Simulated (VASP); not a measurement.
# BeS (F-43m) in VASP: elastic constants with r2SCAN

Aim: the elastic constants of BeS with r2SCAN.

All numbers are computed with VASP 6.6.1; they aren't measurements. Logs are shortened: lines on timing, memory, paths and dates and some standing lists are left out, and cuts for length are marked.

**1. The cell of the first run**

Symmetry: F-43m, No. 216, cubic system. The conventional cell has a = 4.674 Å, b = 4.674 Å, c = 4.674 Å, α = 90.00°, β = 90.00°, γ = 90.00°. Within 2.7 Å of Be (site symmetry -43m) lie 4 S at 2.02 Å. S (site symmetry -43m) has 4 Be at 2.02 Å within 2.7 Å.

**2. Elastic constants, r2SCAN**

The input, INCAR:

```
PREC = Accurate
ENCUT = 600
EDIFF = 1E-8
ISMEAR = 0
SIGMA = 0.01
LREAL = F
LASPH = T
NELM = 100
ALGO = Normal
ISIF = 3
LWAVE = F
LCHARG = F
METAGGA = R2SCAN
LMIXTAU = T
IBRION = 6
NFREE = 2
POTIM = 0.015
NSW = 1
```

The input, KPOINTS:

```
Automatic mesh
0
Gamma
  8 8 8
```

The input, POSCAR:

```
BeS
1.0
    0.0000000000      2.3371294598      2.3371294598
    2.3371294598      0.0000000000      2.3371294598
    2.3371294598      2.3371294598      0.0000000000
Be S
1 1
Direct
    0.0000000000      0.0000000000      0.0000000000
    0.7500000000      0.7500000000      0.7500000000
```

Potentials or basis: VASP PAW PBE potentials, release 64 (Be, S).

Launch:

```bash
> cat potpaw_PBE.64/Be/POTCAR potpaw_PBE.64/S/POTCAR > POTCAR
> mpirun -np 1 vasp_std > vasp.out
```

OUTCAR:

```text
PREC = Accurate
   ENCUT = 600
   EDIFF = 1E-8
   ISMEAR = 0
   LREAL = F
   LASPH = T
   NELM = 100
   ISIF = 3
   METAGGA = R2SCAN
   IBRION = 6
   NFREE = 2
   POTIM = 0.015
   NSW = 1

 ion  position               nearest neighbor table
   1  0.000  0.000  0.000-   2 2.02   2 2.02   2 2.02   2 2.02
   2  0.750  0.750  0.750-   1 2.02   1 2.02   1 2.02   1 2.02

  LATTYP: Found a face centered cubic cell.
 ALAT       =     4.6742589196

  Lattice vectors:

 A1 = (   0.0000000000,   2.3371294598,   2.3371294598)
 A2 = (   2.3371294598,   0.0000000000,   2.3371294598)
 A3 = (   2.3371294598,   2.3371294598,   0.0000000000)

Analysis of symmetry for initial positions (statically):
=====================================================================
 Subroutine PRICEL returns:
 Original cell was already a primitive cell.

 Routine SETGRP: Setting up the symmetry group for a
 face centered cubic supercell.

 Subroutine GETGRP returns: Found 24 space group operations
 (whereof 24 operations were pure point group operations)
 out of a pool of 48 trial point group operations.

The static configuration has the point symmetry T_d .

Analysis of symmetry for dynamics (positions and initial velocities):
=====================================================================
 Subroutine PRICEL returns:
 Original cell was already a primitive cell.

 Routine SETGRP: Setting up the symmetry group for a
 face centered cubic supercell.

 Subroutine GETGRP returns: Found 24 space group operations
 (whereof 24 operations were pure point group operations)
 out of a pool of 48 trial point group operations.

The dynamic configuration has the point symmetry T_d .

 Subroutine INISYM returns: Found 24 space group operations
 (whereof 24 operations are pure point group operations),
 and found     1 'primitive' translations

----------------------------------------------------------------------------------------

                                     Primitive cell

  volume of cell :      25.5316

  direct lattice vectors                    reciprocal lattice vectors
     0.000000000  2.337129460  2.337129460    -0.213937657  0.213937657  0.213937657
     2.337129460  0.000000000  2.337129460     0.213937657 -0.213937657  0.213937657
     2.337129460  2.337129460  0.000000000     0.213937657  0.213937657 -0.213937657

  length of vectors
     3.305200179  3.305200179  3.305200179     0.370550891  0.370550891  0.370550891

  position of ions in fractional coordinates (direct lattice)
     0.000000000  0.000000000  0.000000000
     0.750000000  0.750000000  0.750000000

  ion indices of the primitive-cell ions
   primitive index   ion index
                 1           1
                 2           2

----------------------------------------------------------------------------------------

 KPOINTS: Automatic mesh

Automatic generation of k-mesh.
 Grid dimensions read from file:
 generate k-points for:    8    8    8

 Generating k-lattice:

  Cartesian coordinates                     Fractional coordinates (reciprocal lattice)
    -0.026742207  0.026742207  0.026742207     0.125000000  0.000000000  0.000000000
     0.026742207 -0.026742207  0.026742207     0.000000000  0.125000000  0.000000000
     0.026742207  0.026742207 -0.026742207     0.000000000  0.000000000  0.125000000
[... 108 lines left out ...]

------------------------ aborting loop because EDIFF is reached ----------------------------------------

  FORCE on cell =-STRESS in cart. coord.  units (eV):
  Direction    XX          YY          ZZ          XY          YZ          ZX
  --------------------------------------------------------------------------------------
  -------------------------------------------------------------------------------------
  Total        2.4336993      2.4336993      2.4336993      0.0000000      0.0000000      0.0000000
  in kB      152.7211510    152.7211510    152.7211510      0.0000000      0.0000000      0.0000000
  external PRESSURE =     152.7211510 kB  Pullay stress =       0.0000000 kB
[... 89 lines left out ...]
  FREE ENERGIE OF THE ION-ELECTRON SYSTEM (eV)
  ---------------------------------------------------
  free  energy   TOTEN  =       -14.5989055159 eV

  energy  without entropy=      -14.5989055159  energy(sigma->0) =      -14.59890552

[... ionic steps 4 to 14 ...]

--------------------------------------- Ionic step       15  -------------------------------------------

 number of electron       7.9999999 magnetization

------------------------ aborting loop because EDIFF is reached ----------------------------------------
[... 67 lines left out ...]
--------------------------------------- Ionic step       17  -------------------------------------------

 number of electron       8.0000000 magnetization

 Free energy of the ion-electron system (eV)
  ---------------------------------------------------
  ext. energy  EPLUGINS =         0.00000000
  ---------------------------------------------------
  free energy    TOTEN  =       -14.63813025 eV

  energy without entropy =      -14.63813025  energy(sigma->0) =      -14.63813025

 E-fermi :   5.3550     XC(G=0): -10.6747

 val. band max:        5.2500175246   @ k =   0.0000   0.0000   0.0000
 cond. band min:       8.4824265674   @ k =   0.5000   0.5000   0.0000
 fundamental gap:      3.2324090428
 Fermi energy:         5.3549581785

 k-point     1 :       0.0000    0.0000    0.0000
  band No.  band energies     occupation
      1      -9.9359      2.00000
      2       5.1307      2.00000
      3       5.1920      2.00000
      4       5.2500      2.00000
      5      11.3295      0.00000
      6      11.3475      0.00000
      7      11.3695      0.00000
      8      12.9234      0.00000
[... 243 lines left out ...]
 k-point    24 :      -0.3750    0.2500    0.1250
  band No.  band energies     occupation
      1      -7.5731      2.00000
      2      -0.9298      2.00000
      3       1.9604      2.00000
      4       2.9654      2.00000
      5      11.7061      0.00000
      6      12.6569      0.00000
      7      15.5559      0.00000
      8      16.9385      0.00000

 [... further k-points ...]

------------------------ aborting loop because EDIFF is reached ----------------------------------------

  FORCE on cell =-STRESS in cart. coord.  units (eV):
  Direction    XX          YY          ZZ          XY          YZ          ZX
  --------------------------------------------------------------------------------------
  -------------------------------------------------------------------------------------
  Total        2.4342846      2.4371521      2.4371521      0.0000000     -0.1182055      0.0000000
  in kB      152.7578811    152.9378282    152.9378282      0.0000000     -7.4177111      0.0000000
  external PRESSURE =     152.8778458 kB  Pullay stress =       0.0000000 kB
[... 17 lines left out ...]
  FREE ENERGIE OF THE ION-ELECTRON SYSTEM (eV)
  ---------------------------------------------------
  free  energy   TOTEN  =       -14.6381302459 eV

  energy  without entropy=      -14.6381302459  energy(sigma->0) =      -14.63813025

 INTERNAL STRAIN TENSORS FROM STRAINED CELLS
 ============================================

 INTERNAL STRAIN TENSOR FOR ION    1 for displacements in x,y,z  (eV/Angst):
          X           Y           Z          XY          YZ          ZX
  --------------------------------------------------------------------------------
  x    -0.00000     0.00000    -0.00000     0.00000    -7.88077    -0.00000
  y    -0.00000     0.00000    -0.00000    -0.00000    -0.00000    -7.88107
  z    -0.00000    -0.00000    -0.00000    -7.88092    -0.00000    -0.00000

 INTERNAL STRAIN TENSORS FROM DISPLACED ATOMS
 ============================================

 INTERNAL STRAIN TENSOR FOR ION    1 for displacements in x,y,z  (eV/Angst):
          X           Y           Z          XY          YZ          ZX
  --------------------------------------------------------------------------------
  x     0.00000    -0.00000    -0.00000     0.00000    -7.88214     0.00000
  y     0.00000    -0.00000     0.00000     0.00000     0.00000    -7.88214
  z    -0.00000    -0.00000     0.00000    -7.88214     0.00000     0.00000

 INTERNAL STRAIN TENSOR FOR ION    2 for displacements in x,y,z  (eV/Angst):
          X           Y           Z          XY          YZ          ZX
  --------------------------------------------------------------------------------
  x     0.00000     0.00000     0.00000     0.00000     7.87951     0.00000
  y     0.00000    -0.00000     0.00000     0.00000     0.00000     7.87951
  z     0.00000     0.00000     0.00000     7.87951     0.00000     0.00000

 Eigenvectors and eigenvalues of the dynamical matrix
 ----------------------------------------------------

   1 f  =   19.800494 THz   124.410171 2PiTHz  660.473374 cm-1    81.888225 meV
             X         Y         Z           dx          dy          dz
      0.000000  0.000000  0.000000     0.883524    0.000000    0.000000
      3.505694  3.505694  3.505694    -0.468387    0.000000    0.000000
[... 21 lines left out ...]
   6 f/i=    0.000486 THz     0.003056 2PiTHz    0.016223 cm-1     0.002011 meV
             X         Y         Z           dx          dy          dz
      0.000000  0.000000  0.000000    -0.172980   -0.408017    0.151611
      3.505694  3.505694  3.505694    -0.326295   -0.769648    0.285985

--------------------------------------------------------------------------------------------------------

 ELASTIC MODULI CONTR FROM IONIC RELAXATION (kBar)
 Direction    XX          YY          ZZ          XY          YZ          ZX
 --------------------------------------------------------------------------------
 XX          -0.0000     -0.0000     -0.0000     -0.0000      0.0000      0.0000
 YY          -0.0000     -0.0000     -0.0000     -0.0000     -0.0000     -0.0000
 ZZ          -0.0000     -0.0000     -0.0000      0.0000     -0.0000      0.0000
 XY          -0.0000     -0.0000      0.0000   -345.3383      0.0000      0.0000
 YZ           0.0000     -0.0000     -0.0000      0.0000   -345.3383      0.0000
 ZX           0.0000     -0.0000      0.0000      0.0000      0.0000   -345.3383
 --------------------------------------------------------------------------------

 TOTAL ELASTIC MODULI (kBar)
 Direction    XX          YY          ZZ          XY          YZ          ZX
 --------------------------------------------------------------------------------
 XX        2056.3374    983.8118    983.8118      0.0000      0.0000     -0.0000
 YY         983.8118   2056.3374    983.8118     -0.0000     -0.0000     -0.0000
 ZZ         983.8118    983.8118   2056.3374      0.0000     -0.0000      0.0000
 XY           0.0000     -0.0000      0.0000   1044.1952      0.0000      0.0000
 YZ           0.0000     -0.0000     -0.0000      0.0000   1044.1952      0.0000
 ZX          -0.0000     -0.0000      0.0000      0.0000      0.0000   1044.1952
 --------------------------------------------------------------------------------
```

It took 33 min on 1 thread of Intel Xeon Platinum 8259CL at 2.50GHz (Skylake/Cascade Lake), shared host; peak memory 0.23 GiB.

Results:

* Elastic constants C11, C12, C44: 221, 114, 104 GPa
* Voigt bulk modulus: 149 GPa
* Highest phonon frequency at Γ, LO-TO splitting left out: 660 cm⁻¹

Phonon frequencies in cm⁻¹ (negative: imaginary):
```tsv
q point	frequencies
(0.000, 0.000, 0.000)	0 0 0 660 660 660
```

Elastic tensor in Voigt notation (GPa, in the Cartesian axes of the cell as first typed):
```
221 114 114   0   0   0
114 221 114   0   0   0
114 114 221   0   0   0
  0   0   0 104   0   0
  0   0   0   0 104   0
  0   0   0   0   0 104
```

Clamped-ion elastic tensor (GPa):
```
221 114 114   0   0   0
114 221 114   0   0   0
114 114 221   0   0   0
  0   0   0 139   0   0
  0   0   0   0 139   0
  0   0   0   0   0 139
```

On the elastic constants: the cell is under a pressure of 15.3 GPa, the mean of the first three numbers on the first "in kB" line of OUTCAR. With IBRION = 6, VASP's tables follow a convention in which the nine constants of the upper-left block (C11, C12, …, C33) lack the cell's pressure, while stability, moduli and sound speeds follow from the slopes of stress against strain, which include it. So 15.3 GPa was added to those nine, and the others, such as C44, are unchanged. That makes C11 221 GPa in place of 206, and the Voigt bulk modulus 149 GPa in place of 134. The table in the OUTCAR excerpt is as VASP printed it.

Caveat: the cell is under stress, which shifts elastic constants; the PAW data sets were made with another functional, which shifts forces and pressure a little.
